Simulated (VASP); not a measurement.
# Nb (R-3m) in VASP: relaxation of cell and atoms with PBE+D3(BJ)

Aim: the relaxation of cell and atoms of Nb with PBE+D3(BJ).

Program: VASP 6.6.1. These are calculated values, not measurements. Logs are shortened: lines on timing, memory, paths and dates and some standing lists are left out, and cuts for length are marked.

## 1. The cell of the first run

It takes space group R-3m (No. 166, trigonal). The conventional cell has a = 3.138 Å, b = 3.138 Å, c = 6.318 Å, α = 90.00°, β = 90.00°, γ = 120.00°. Within 3.7 Å of Nb (site symmetry -3m) lie 12 Nb at 2.78 to 3.14 Å.

## 2. Relaxation of cell and atoms, PBE+D3(BJ)

File INCAR:

```
SYSTEM = Nb
PREC = Accurate ; ENCUT = 500
EDIFF = 1E-7 ; ISMEAR = 0
SIGMA = 0.1 ; LREAL = .FALSE.
LASPH = .TRUE. ; NELM = 120
ALGO = Normal ; ISIF = 3
LWAVE = .FALSE. ; LCHARG = .FALSE.
GGA = PE ; IVDW = 12
IBRION = 2 ; NSW = 80
EDIFFG = -0.01 ; GGA_COMPAT = .FALSE.
NELMIN = 4
```

File KPOINTS:

```
Automatic mesh
0
G
  15 15 15
  0 0 0
```

File POSCAR:

```
Nb
1.0
    1.5689793778      0.9058506661      4.2121702757
   -1.5689793778      0.9058506661      4.2121702757
    0.0000000000     -1.8117013322      4.2121702757
Nb
2
Direct
    0.2500040795      0.2500040795      0.2500040795
    0.7499959205      0.7499959205      0.7499959205
```

Potentials or basis: VASP PAW PBE potentials, release 64 (Nb_sv).

Command:

```sh
cat potpaw_PBE.64/Nb_sv/POTCAR > POTCAR
mpirun -np 1 vasp_std > vasp.out
```

OUTCAR:

```text
SYSTEM = Nb
   PREC = Accurate
   ENCUT = 500
   EDIFF = 1E-7
   ISMEAR = 0
   LREAL = .FALSE.
   LASPH = .TRUE.
   NELM = 120
   ISIF = 3
   GGA = PE
   IVDW = 12
   IBRION = 2
   NSW = 80
   EDIFFG = -0.01
   NELMIN = 4
 IVDW          = 12

 ion  position               nearest neighbor table
   1  0.250  0.250  0.250-   2 2.78   2 2.78   2 2.78   2 2.78   2 2.78   2 2.78
   2  0.750  0.750  0.750-   1 2.78   1 2.78   1 2.78   1 2.78   1 2.78   1 2.78

  LATTYP: Found a trigonal (rhomboedric) cell.
 ALAT       =     4.5852633674
 COS(alpha) =     0.7658274985

  Lattice vectors:

 A1 = (   1.5689793778,   0.9058506661,   4.2121702757)
 A2 = (  -1.5689793778,   0.9058506661,   4.2121702757)
 A3 = (   0.0000000000,  -1.8117013322,   4.2121702757)

Analysis of symmetry for initial positions (statically):
=====================================================================
 Subroutine PRICEL returns:
 Original cell was already a primitive cell.

 Routine SETGRP: Setting up the symmetry group for a
 trigonal (rhombohedral) supercell.

 Subroutine GETGRP returns: Found 12 space group operations
 (whereof 12 operations were pure point group operations)
 out of a pool of 12 trial point group operations.

The static configuration has the point symmetry D_3d.

Analysis of symmetry for dynamics (positions and initial velocities):
=====================================================================
 Subroutine PRICEL returns:
 Original cell was already a primitive cell.

 Routine SETGRP: Setting up the symmetry group for a
 trigonal (rhombohedral) supercell.

 Subroutine GETGRP returns: Found 12 space group operations
 (whereof 12 operations were pure point group operations)
 out of a pool of 12 trial point group operations.

The dynamic configuration has the point symmetry D_3d.

 Subroutine INISYM returns: Found 12 space group operations
 (whereof 12 operations are pure point group operations),
 and found     1 'primitive' translations

----------------------------------------------------------------------------------------

                                     Primitive cell

  volume of cell :      35.9196

  direct lattice vectors                    reciprocal lattice vectors
     1.568979378  0.905850666  4.212170276     0.318678503  0.183989120  0.079135769
    -1.568979378  0.905850666  4.212170276    -0.318678503  0.183989120  0.079135769
     0.000000000 -1.811701332  4.212170276     0.000000000 -0.367978239  0.079135769

  length of vectors
     4.585263367  4.585263367  4.585263367     0.376391358  0.376391358  0.376391358

[... 66 lines left out ...]
   dimension x,y,z NGXF=    72 NGYF=   72 NGZF=   72
   ions per type =               2
   NGX,Y,Z   is equivalent  to a cutoff of  13.05, 13.05, 13.05 a.u.
   NGXF,Y,Z  is equivalent  to a cutoff of  26.10, 26.10, 26.10 a.u.
 SYSTEM =  Nb
   PREC   = accura    normal or accurate (medium, high low for compatibility)
   ISTART =      0    job   : 0-new  1-cont  2-samecut
   ICHARG =      2    charge: 1-file 2-atom 10-const
   ISPIN  =      1    spin polarized calculation?
   LNONCOLLINEAR =      F non collinear calculations
   LSORBIT =      F    spin-orbit coupling
   LASPH  =      T    aspherical Exc in radial PAW
   ENCUT  =  500.0 eV  36.75 Ry    6.06 a.u.   8.36  8.36  8.36*2*pi/ulx,y,z
   NELM   =    120;   NELMIN=  4; NELMDL= -5     # of ELM steps
   EDIFF  = 0.1E-06   stopping-criterion for ELM
   LREAL  =      F    real-space projection
   EDIFFG = -.1E-01   stopping-criterion for IOM
   NSW    =     80    number of steps for IOM
   IBRION =      2    ionic relax: 0-MD 1-quasi-New 2-CG
   NFREE  =      1    steps in history (QN), initial steepest desc. (CG)
   ISIF   =      3    stress and relaxation
   ISYM   =      2    0-nonsym 1-usesym 2-fastsym
   POTIM  = 0.5000    time-step for ionic-motion
   TEBEG  =    0.0;   TEEND  =   0.0 temperature during run
   PSTRESS=    0.0 pullay stress
   NELECT =      26.0000    total number of electrons
   NUPDOWN=      -1.0000    fix difference up-down
   EMIN   =  10.00;   EMAX   =-10.00  energy-range for DOS
   EFERMI =   0.00;   METHOD = LEGACY
   ISMEAR =     0;   SIGMA  =   0.10  broadening in eV -4-tet -1-fermi 0-gaus
   EFERMI_NEDOS =   21; number of points for ismear=-14 and -15
   IALGO  =     38    algorithm
   IMIX   =      4    mixing-type and parameters
     AMIX     =   0.40;   BMIX     =  1.00
     AMIX_MAG =   1.60;   BMIX_MAG =  1.00
  volume/ion in A,a.u.               =      17.96       121.20
  Fermi-wavevector in a.u.,A,eV,Ry     =   1.469904  2.777716 29.396985  2.160617
  Thomas-Fermi vector in A             =   2.585225
   LORBIT       =      0    0 simple, 1 ext, 2 COOP (PROOUT), +10 PAW based schemes
   GGA     = PE    functional components
   LHFCALC =     F    Hartree Fock is set to
   AEXX    =    0.0000 exact exchange contribution
   IVDW    =    12    specifies the selected vdW correction
   LEPSILON=     F    determine dielectric tensor
   LRPA    =     F    only Hartree local field effects (RPA)
 conjugate gradient relaxation of ions
 non-spin polarized calculation
 Gauss-broadening in eV      SIGMA  =   0.10
  energy-cutoff  :      500.00
  volume of cell :       35.92
 maximum number of plane-waves:       926
 NGX is ok and might be reduce to    36
   NGX = 17   NGY = 17   NGZ = 17

--------------------------------------- Ionic step        1  -------------------------------------------

 number of electron      26.0000001 magnetization

 Free energy of the ion-electron system (eV)
  ---------------------------------------------------
  ext. energy  EPLUGINS =         0.00000000
  ---------------------------------------------------
  free energy    TOTEN  =       -19.88165494 eV

  energy without entropy =      -19.86836295  energy(sigma->0) =      -19.87500895

------------------------ aborting loop because EDIFF is reached ----------------------------------------

 Edisp (eV)   -1.47873

 E8    (eV) :    -0.7189
[... 151 lines left out ...]
--------------------------------------- Ionic step        5  -------------------------------------------

 number of electron      26.0000001 magnetization

 Free energy of the ion-electron system (eV)
  ---------------------------------------------------
  ext. energy  EPLUGINS =         0.00000000
  ---------------------------------------------------
  free energy    TOTEN  =       -19.87085481 eV

  energy without entropy =      -19.85776934  energy(sigma->0) =      -19.86431208

 E-fermi :  11.5745     XC(G=0): -12.5272

 val. band max:       11.5707150509   @ k =  -0.2667   0.4667   0.2667
 cond. band min:      11.5784899568   @ k =  -0.4000   0.3333   0.1333
 fundamental gap:      0.0077749059
 Fermi energy:        11.5745012142

 k-point     1 :       0.0000    0.0000    0.0000
  band No.  band energies     occupation
      1     -42.9696      2.00000
      2     -42.5321      2.00000
      3     -19.8061      2.00000
      4     -18.7445      2.00000
      5     -18.7445      2.00000
      6     -18.3204      2.00000
[... 457 lines left out ...]
      4     -18.8450      2.00000
      5     -18.7566      2.00000
      6     -18.6518      2.00000
[... 9 lines left out ...]
     16      13.9884      0.00000
     17      14.4625      0.00000

 [... further k-points ...]

------------------------ aborting loop because EDIFF is reached ----------------------------------------

 Edisp (eV)   -1.49222

 E8    (eV) :    -0.7255
[... 25 lines left out ...]
  FREE ENERGIE OF THE ION-ELECTRON SYSTEM (eV)
  ---------------------------------------------------
  free  energy   TOTEN  =       -21.3630789005 eV

  energy  without entropy=      -21.3499934248  energy(sigma->0) =      -21.35653616

 reached required accuracy - stopping structural energy minimisation
```

OSZICAR:

```text
N       E                     dE             d eps       ncg     rms          rms(c)
DAV:   1     0.295724792005E+03    0.29572E+03   -0.15173E+04 11712   0.157E+03
DAV:   2     0.110646795233E+01   -0.29462E+03   -0.29136E+03 14257   0.609E+02
DAV:   3    -0.197033889638E+02   -0.20810E+02   -0.20254E+02 22578   0.117E+02
DAV:   4    -0.205088778282E+02   -0.80549E+00   -0.79781E+00 15493   0.215E+01
[... 48 lines left out ...]
DAV:   2    -0.198709869882E+02    0.30276E-03   -0.15408E-03 14608   0.428E-01    0.736E-02
DAV:   3    -0.198708555249E+02    0.13146E-03   -0.48542E-04 19304   0.221E-01    0.121E-02
DAV:   4    -0.198708554863E+02    0.38575E-07   -0.21441E-05 14829   0.529E-02    0.587E-03
DAV:   5    -0.198708548886E+02    0.59766E-06   -0.14473E-06 20119   0.106E-02    0.125E-03
DAV:   6    -0.198708548145E+02    0.74152E-07   -0.41951E-08  8705   0.242E-03
   5 F= -.21363079E+02 E0= -.21356536E+02  d E =-.689553E-03
```

CONTCAR:

```text
Nb
   1.00000000000000
     1.5583868048266880    0.8997350412429693    4.2321390813287474
    -1.5583868048266880    0.8997350412429693    4.2321390813287474
     0.0000000000000000   -1.7994700824859386    4.2321390813287474
  Nb
     2
Direct
     0.2499999513357754    0.2499999513357754    0.2499999513357754
     0.7500000486642246    0.7500000486642246    0.7500000486642246

  0.00000000E+00  0.00000000E+00  0.00000000E+00
  0.00000000E+00  0.00000000E+00  0.00000000E+00
```

Wall time 39 min (1 thread of Oxide Virtual Turin-like, shared host); peak memory 0.3 GiB.

What came out:

| Quantity | Value |
| --- | --- |
| Free energy | -21.3631 eV |
| Relaxed volume | 17.80 Å³/atom |
| Relaxed cell | a = 4.599 Å, b = 4.599 Å, c = 4.599 Å, α = 39.62°, β = 39.62°, γ = 39.62° |
| Space group after relaxing (to 0.1 Å) | R-3m (No. 166) |
| Energy gained by relaxing | 1.3 meV/atom |
| Ionic steps | 5 |
| Pressure after relaxing | 0.0 GPa |
| Band gap on the k mesh | zero (bands 13 and 14 overlap by 1.87 eV) |
| Dispersion energy per atom | -0.746 eV |

The path:
```tsv
step	energy change (eV)	largest force (eV/Å)	pressure (GPa)	volume (Å³)
1	0.0000	0.0007	-1.44	35.92
2	0.0016	0.0003	2.59	35.09
3	-0.0020	0.0005	0.24	35.56
4	-0.0026	0.0001	0.07	35.59
5	-0.0027	0.0000	0.02	35.60
```

Final structure:
```
Nb
1.0
     1.55839    0.89974    4.23214
    -1.55839    0.89974    4.23214
     0.00000   -1.79947    4.23214
Nb
2
Cartesian
  0.0000 0.0000 3.1741
  0.0000 0.0000 9.5223
```

Levels at points of the mesh, in eV from the Fermi level:
| k point | band 9 | band 10 | band 11 | band 12 | band 13 | band 14 | band 15 | band 16 | band 17 |
| --- | --- | --- | --- | --- | --- | --- | --- | --- | --- |
| (0.00, 0.00, 0.00) | -6.15 | -4.01 | -1.04 | -1.04 | -0.75 | -0.75 | 2.40 | 3.51 | 3.51 |
